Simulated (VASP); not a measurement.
# PbF2 (Fm-3m) in VASP: single point with PBE0

Aim: the single point of PbF2 with PBE0.

Everything below comes from runs of VASP 6.6.1. Logs are shortened: lines on timing, memory, paths and dates and some standing lists are left out, and cuts for length are marked.

## Step 1: The cell of the first run

It takes space group Fm-3m (No. 225, cubic). Conventional cell: a = 5.892 Å, b = 5.892 Å, c = 5.892 Å, α = 90.00°, β = 90.00°, γ = 90.00°. Pb (site symmetry m-3m) has 8 F at 2.55 Å within 3.4 Å. Within 3.4 Å of F (site symmetry -43m) lie 4 Pb at 2.55 Å and 6 F at 2.95 Å.

## Step 2: Single point, PBE0

Contents of POSCAR:

```
PbF2
1.0
    5.8916182408      0.0000000000      0.0000000000
    0.0000000000      2.9458159690      2.9458164277
    0.0000000000     -2.9458159690      2.9458164277
Pb F
2 4
Direct
    0.5000000000      0.9699092238      0.9699092238
    0.0000000000      0.4699092238      0.4699092238
    0.7500052183      0.9699224585      0.4699213178
    0.2499947817      0.4699213178      0.9699224585
    0.7499947817      0.4699224585      0.9699213178
    0.2500052183      0.9699213178      0.4699224585
```

Contents of INCAR.step1:

```
  PREC = Accurate
  ENCUT = 520
  EDIFF = 1E-5
  ISMEAR = 0
  SIGMA = 0.01
  LREAL = F
  LASPH = T
  NELM = 60
  ALGO = Normal
  ISIF = 2
  LWAVE = T
  LCHARG = F
  GGA = PE
  NBANDS = 37
  KPAR = 4
```

Contents of INCAR.step2:

```
  PREC = Accurate
  ENCUT = 520
  EDIFF = 1E-6
  ISMEAR = 0
  SIGMA = 0.01
  LREAL = F
  LASPH = T
  NELM = 60
  ALGO = Normal
  ISIF = 2
  LWAVE = F
  LCHARG = F
  GGA = PE
  LHFCALC = T
  AEXX = 0.25
  PRECFOCK = Fast
  ISTART = 1
  NBANDS = 37
  KPAR = 4
```

Contents of KPOINTS:

```
Automatic mesh
0
Gamma
  4 4 4
```

Potentials or basis: VASP PAW PBE potentials, release 64 (Pb_d, F).

Command:

```bash
$ cat potpaw_PBE.64/Pb_d/POTCAR potpaw_PBE.64/F/POTCAR > POTCAR
$ cp INCAR.step1 INCAR
$ mpirun -np 4 vasp_std > vasp.out
$ cp INCAR.step2 INCAR
$ mpirun -np 4 vasp_std > vasp.out
```

OUTCAR:

```text
PREC = Accurate
   ENCUT = 520
   EDIFF = 1E-6
   ISMEAR = 0
   LREAL = F
   LASPH = T
   NELM = 60
   ISIF = 2
   GGA = PE
   LHFCALC = T
   AEXX = 0.25
   PRECFOCK = Fast
   ISTART = 1

 ion  position               nearest neighbor table
   1  0.500  0.970  0.970-   5 2.55   6 2.55   3 2.55   4 2.55   5 2.55   6 2.55   3 2.55   4 2.55

   2  0.000  0.470  0.470-   3 2.55   4 2.55   5 2.55   6 2.55   3 2.55   4 2.55   6 2.55   5 2.55

   3  0.750  0.970  0.470-   2 2.55   1 2.55   2 2.55   1 2.55
   4  0.250  0.470  0.970-   2 2.55   1 2.55   2 2.55   1 2.55
   5  0.750  0.470  0.970-   1 2.55   2 2.55   1 2.55   2 2.55
   6  0.250  0.970  0.470-   1 2.55   2 2.55   1 2.55   2 2.55

  LATTYP: Found a simple tetragonal cell.
 ALAT       =     4.1660132200
 C/A-ratio  =     1.4142101644

  Lattice vectors:

 A1 = (   0.0000000000,   2.9458159690,   2.9458164277)
 A2 = (   0.0000000000,  -2.9458159690,   2.9458164277)
 A3 = (   5.8916182408,   0.0000000000,   0.0000000000)

Analysis of symmetry for initial positions (statically):
=====================================================================
 Subroutine PRICEL returns:
 Original cell was already a primitive cell.

 Routine SETGRP: Setting up the symmetry group for a
 simple tetragonal supercell.

 Subroutine GETGRP returns: Found  4 space group operations
 (whereof  2 operations were pure point group operations)
 out of a pool of 16 trial point group operations.

The static configuration has the point symmetry C_2 .
 The point group associated with its full space group is C_2v.

Analysis of symmetry for dynamics (positions and initial velocities):
=====================================================================
 Subroutine PRICEL returns:
 Original cell was already a primitive cell.

 Routine SETGRP: Setting up the symmetry group for a
 simple tetragonal supercell.

 Subroutine GETGRP returns: Found  4 space group operations
 (whereof  2 operations were pure point group operations)
 out of a pool of 16 trial point group operations.

The dynamic configuration has the point symmetry C_2 .
 The point group associated with its full space group is C_2v.

 Subroutine INISYM returns: Found  4 space group operations
 (whereof  2 operations are pure point group operations),
 and found     1 'primitive' translations

----------------------------------------------------------------------------------------

                                     Primitive cell

  volume of cell :     102.2530

  direct lattice vectors                    reciprocal lattice vectors
     5.891618241  0.000000000  0.000000000     0.169732654  0.000000000  0.000000000
     0.000000000  2.945815969  2.945816428     0.000000000  0.169732259  0.169732233
     0.000000000 -2.945815969  2.945816428     0.000000000 -0.169732259  0.169732233

  length of vectors
     5.891618241  4.166013220  4.166013220     0.169732654  0.240037644  0.240037644

  position of ions in fractional coordinates (direct lattice)
     0.500000000  0.969909224  0.969909224
     0.000000000  0.469909224  0.469909224
     0.750005218  0.969922459  0.469921318
     0.249994782  0.469921318  0.969922459
     0.749994782  0.469922459  0.969921318
     0.250005218  0.969921318  0.469922459

  ion indices of the primitive-cell ions
   primitive index   ion index
                 1           1
                 2           2
                 3           3
                 4           4
                 5           5
                 6           6

----------------------------------------------------------------------------------------

 KPOINTS: Automatic mesh

Automatic generation of k-mesh.
 Grid dimensions read from file:
 generate k-points for:    4    4    4

 Generating k-lattice:

  Cartesian coordinates                     Fractional coordinates (reciprocal lattice)
     0.042433163  0.000000000  0.000000000     0.250000000  0.000000000  0.000000000
     0.000000000  0.042433065  0.042433058     0.000000000  0.250000000 -0.000000000
     0.000000000 -0.042433065  0.042433058     0.000000000 -0.000000000  0.250000000

  Length of vectors
     0.042433163  0.060009411  0.060009411

  Shift w.r.t. Gamma in fractional coordinates (k-lattice)
     0.000000000  0.000000000  0.000000000

 Subroutine IBZKPT returns following result:
 ===========================================

 Found     21 irreducible k-points:

 Following reciprocal coordinates:
            Coordinates               Weight
  0.000000  0.000000  0.000000      1.000000
  0.250000  0.000000  0.000000      2.000000
  0.500000  0.000000  0.000000      1.000000
  0.000000  0.250000  0.000000      4.000000
  0.250000  0.250000  0.000000      8.000000
  0.500000  0.250000  0.000000      4.000000
[... 13 lines left out ...]
  0.250000  0.500000  0.500000      2.000000
  0.500000  0.500000  0.500000      1.000000
   k-points           NKPTS =     21   k-points in BZ     NKDIM =     64   number of bands    NBANDS=     37
   number of dos      NEDOS =    301   number of ions     NIONS =      6
   total plane-waves  NPLWV =  49152
   dimension x,y,z NGX =    48 NGY =   32 NGZ =   32
   dimension x,y,z NGXF=    96 NGYF=   64 NGZF=   64
   ions per type =               2   4
   NGX,Y,Z   is equivalent  to a cutoff of  13.54, 12.77, 12.77 a.u.
   NGXF,Y,Z  is equivalent  to a cutoff of  27.09, 25.54, 25.54 a.u.
 SYSTEM =  unknown system
   PREC   = accura    normal or accurate (medium, high low for compatibility)
   ISTART =      1    job   : 0-new  1-cont  2-samecut
   ICHARG =      0    charge: 1-file 2-atom 10-const
   ISPIN  =      1    spin polarized calculation?
   LNONCOLLINEAR =      F non collinear calculations
   LSORBIT =      F    spin-orbit coupling
   LASPH  =      T    aspherical Exc in radial PAW
   ENCUT  =  520.0 eV  38.22 Ry    6.18 a.u.  10.95  7.75  7.75*2*pi/ulx,y,z
   NELM   =     60;   NELMIN=  2; NELMDL=  0     # of ELM steps
   EDIFF  = 0.1E-05   stopping-criterion for ELM
   LREAL  =      F    real-space projection
   EDIFFG = 0.1E-04   stopping-criterion for IOM
   NSW    =      0    number of steps for IOM
   IBRION =     -1    ionic relax: 0-MD 1-quasi-New 2-CG
   NFREE  =      0    steps in history (QN), initial steepest desc. (CG)
   ISIF   =      2    stress and relaxation
   ISYM   =      3    0-nonsym 1-usesym 2-fastsym
   POTIM  = 0.5000    time-step for ionic-motion
   TEBEG  =    0.0;   TEEND  =   0.0 temperature during run
   PSTRESS=    0.0 pullay stress
   NELECT =      56.0000    total number of electrons
   NUPDOWN=      -1.0000    fix difference up-down
   EMIN   =  10.00;   EMAX   =-10.00  energy-range for DOS
   EFERMI =   0.00;   METHOD = LEGACY
   ISMEAR =     0;   SIGMA  =   0.01  broadening in eV -4-tet -1-fermi 0-gaus
   EFERMI_NEDOS =   21; number of points for ismear=-14 and -15
   IALGO  =     38    algorithm
   IMIX   =      1    mixing-type and parameters
     AMIX     =   0.40;   BMIX     =  1.00
     AMIX_MAG =   1.60;   BMIX_MAG =  1.00
  volume/ion in A,a.u.               =      17.04       115.01
  Fermi-wavevector in a.u.,A,eV,Ry     =   1.339406  2.531110 24.408963  1.794008
  Thomas-Fermi vector in A             =   2.467800
   LORBIT       =      0    0 simple, 1 ext, 2 COOP (PROOUT), +10 PAW based schemes
   GGA     = PE    functional components
   LHFCALC =     T    Hartree Fock is set to
   PRECFOCK=fast      Normal, Fast or Accurate (Low or Medium for compatibility)
   ENCUT4O =  -1.0   cutoff for four orbital integrals eV
   NKREDX  =     1    reduce k-point grid by
   NKREDY  =     1    reduce k-point grid by
   NKREDZ  =     1    reduce k-point grid by
   AEXX    =    0.2500 exact exchange contribution
   HFSCREEN=    0.0000 screening length (either q_TF or 0.3 A-1)
   HFSCREENC=   0.0000 screening length for correlation (either q_TF or 0.3 A-1)
   ENCUTFOCK=  -1.0 apply spherical cutoff to Coloumb kernel
   IVDW    =     0    specifies the selected vdW correction
   LEPSILON=     F    determine dielectric tensor
   LRPA    =     F    only Hartree local field effects (RPA)
 non-spin polarized calculation
 Gauss-broadening in eV      SIGMA  =   0.01
  energy-cutoff  :      520.00
  volume of cell :      102.25
 maximum number of plane-waves:      2773
 NGX is ok and might be reduce to    48

 number of electron      55.9999975 magnetization

 Free energy of the ion-electron system (eV)
  ---------------------------------------------------
  ext. energy  EPLUGINS =         0.00000000
  ---------------------------------------------------
  free energy    TOTEN  =       -38.06853321 eV

  energy without entropy =      -38.06853321  energy(sigma->0) =      -38.06853321

 E-fermi :   0.9145     XC(G=0):  -7.4274

 val. band max:        0.8161601968   @ k =   0.0000  -0.2500   0.2500
 cond. band min:       7.2552002951   @ k =   0.0000   0.0000   0.0000
 fundamental gap:      6.4390400983
 Fermi energy:         0.9145175831

 k-point     1 :       0.0000    0.0000    0.0000
  band No.  band energies     occupation
      1     -22.7055      2.00000
      2     -22.4072      2.00000
      3     -22.2823      2.00000
      4     -22.0360      2.00000
      5     -14.8688      2.00000
      6     -14.8684      2.00000
[... 29 lines left out ...]
     36      13.5615      0.00000
     37      17.4356      0.00000

 k-point     2 :       0.2500    0.0000    0.0000
  band No.  band energies     occupation
      1     -22.6629      2.00000
      2     -22.4525      2.00000
      3     -22.2475      2.00000
      4     -22.0737      2.00000
      5     -14.8538      2.00000
      6     -14.8538      2.00000
[... 29 lines left out ...]
     36      14.7529      0.00000
     37      17.2583      0.00000

 k-point     3 :       0.5000    0.0000    0.0000
  band No.  band energies     occupation
      1     -22.5591      2.00000
      2     -22.5591      2.00000
      3     -22.1618      2.00000
      4     -22.1618      2.00000
      5     -14.8180      2.00000
      6     -14.8180      2.00000
[... 29 lines left out ...]
     36      14.2163      0.00000
     37      18.6908      0.00000

 k-point     4 :       0.0000    0.2500    0.0000
  band No.  band energies     occupation
      1     -22.6242      2.00000
      2     -22.3687      2.00000
      3     -22.3233      2.00000
      4     -22.1080      2.00000
      5     -14.8516      2.00000
      6     -14.8428      2.00000
[... 29 lines left out ...]
     36      15.5068      0.00000
     37      17.1618      0.00000
[... 563 lines left out ...]
      1     -22.4072      2.00000
      2     -22.4072      2.00000
      3     -22.2823      2.00000
      4     -22.2823      2.00000
      5     -14.8180      2.00000
      6     -14.8180      2.00000
[... 29 lines left out ...]
     36      11.7472      0.00000
     37      17.4365      0.00000

 k-point    20 :       0.2500    0.5000    0.5000
  band No.  band energies     occupation
      1     -22.3891      2.00000
      2     -22.3891      2.00000
      3     -22.3010      2.00000
      4     -22.3010      2.00000
      5     -14.8108      2.00000
      6     -14.8108      2.00000
[... 29 lines left out ...]
     36      12.4487      0.00000
     37      18.1950      0.00000

 k-point    21 :       0.5000    0.5000    0.5000
  band No.  band energies     occupation
      1     -22.3454      2.00000
      2     -22.3454      2.00000
      3     -22.3454      2.00000
      4     -22.3454      2.00000
      5     -14.8009      2.00000
      6     -14.8009      2.00000
[... 29 lines left out ...]
     36      13.0952      0.00000
     37      17.6990      0.00000

------------------------ aborting loop because EDIFF is reached ----------------------------------------

  FORCE on cell =-STRESS in cart. coord.  units (eV):
  Direction    XX          YY          ZZ          XY          YZ          ZX
  --------------------------------------------------------------------------------------
  -------------------------------------------------------------------------------------
  Total        1.3379381      1.3255853      1.3250199      0.0000000      0.0000000      0.0000000
  in kB       20.9638343     20.7702808     20.7614220      0.0000000      0.0000000      0.0000000
  external PRESSURE =      20.8318457 kB  Pullay stress =       0.0000000 kB

 VOLUME and BASIS-vectors are now :
 -----------------------------------------------------------------------------
  energy-cutoff  :      520.00
  volume of cell :      102.25
      direct lattice vectors                 reciprocal lattice vectors
     5.891618241  0.000000000  0.000000000     0.169732654  0.000000000  0.000000000
     0.000000000  2.945815969  2.945816428     0.000000000  0.169732259  0.169732233
     0.000000000 -2.945815969  2.945816428     0.000000000 -0.169732259  0.169732233

 POSITION                                       TOTAL-FORCE (eV/Angst)
 -----------------------------------------------------------------------------------
      2.94581      0.00000      5.71435         0.000000      0.000000      0.000573
      0.00000      0.00000      2.76853         0.000000      0.000000      0.000573
      4.41874      1.47291      4.24152        -0.000033     -0.000006     -0.000286
      1.47287     -1.47291      4.24152         0.000033      0.000006     -0.000286
      4.41868     -1.47290      4.24152         0.000033     -0.000006     -0.000286
      1.47294      1.47290      4.24152        -0.000033      0.000006     -0.000286
 -----------------------------------------------------------------------------------
    total drift:                                0.000002     -0.000004     -0.001928

  FREE ENERGIE OF THE ION-ELECTRON SYSTEM (eV)
  ---------------------------------------------------
  free  energy   TOTEN  =       -38.0685332099 eV

  energy  without entropy=      -38.0685332099  energy(sigma->0) =      -38.06853321
```

Wall time 40 min (4 MPI ranks of Intel Xeon Platinum 8488C (Sapphire Rapids), shared host); peak memory 0.29 GiB.

What came out:

```yaml
Free_energy: -38.0685 eV
Pressure: 2.1 GPa
Band_gap_on_the_k_mesh: 6.44 eV
```

Caveat: the PAW data sets were made with another functional, which shifts forces and pressure a little; spin-orbit coupling is left out, which moves the levels of the heavy elements. A k mesh can miss the band edges.
